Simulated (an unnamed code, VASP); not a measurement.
## Hg in VASP and in the unnamed code

```
Hg
1.0
     3.45576   -1.89563    0.01077
     3.45576    1.89563    0.01077
    -2.28169    0.00000    8.34171
Hg
3
Direct
  0.81552 0.81552 0.36603
  0.18448 0.18448 0.63397
  0.00000 0.00000 0.00000
```

Alike in both runs: task single point; functional PBE; k mesh 12 × 12 × 4; occupations gaussian, width 0.05 eV; no spin polarisation.

|  | VASP | unnamed code |
| --- | --- | --- |
| version | VASP 6.6.1 | unnamed code |
| potentials or method | VASP PAW PBE potentials, release 64 (Hg) | scalar-relativistic, plane waves, PAW |
| plane-wave cutoff (eV) | 520 | 420 |
| valence electrons in the cell | 36 | 60 |

VASP gave:

- gap on the k mesh at the Fermi level (eV): 0.69
- least direct gap on the mesh (eV): 1.70
- pressure (GPa): 0.0
- traceless stress, the component that is largest in VASP (GPa): 0.71
- rms of the force components (eV/Å): 0.223

Q: Which values does the unnamed code return?

A: gap on the k mesh at the Fermi level (eV): 0.68; least direct gap on the mesh (eV): 1.69; pressure (GPa): 0.0; traceless stress, the component that is largest in VASP (GPa): 0.68; rms of the force components (eV/Å): 0.211.

Atom by atom the forces differ by 0.012 eV/Å (rms over components). The functional is the same, so the differences come from potentials, cutoffs and numerics. VASP's potentials hold 36 valence electrons a cell and the unnamed code's 60, so a difference there can come from the potentials and not from the codes.

Neither program's run includes spin-orbit coupling.

Run times:

- unnamed code: 22 s of wall time on 1 thread (processor not recorded), started by `dft run input.yaml --threads 1 --pin off --max-ram 1331MiB --backend cpu --events-out ev --progress --plain --runs-dir out`.

Each run was timed once on a shared host, so it is rough. A run may also have computed things that aren't shown. The unnamed code was a development build.
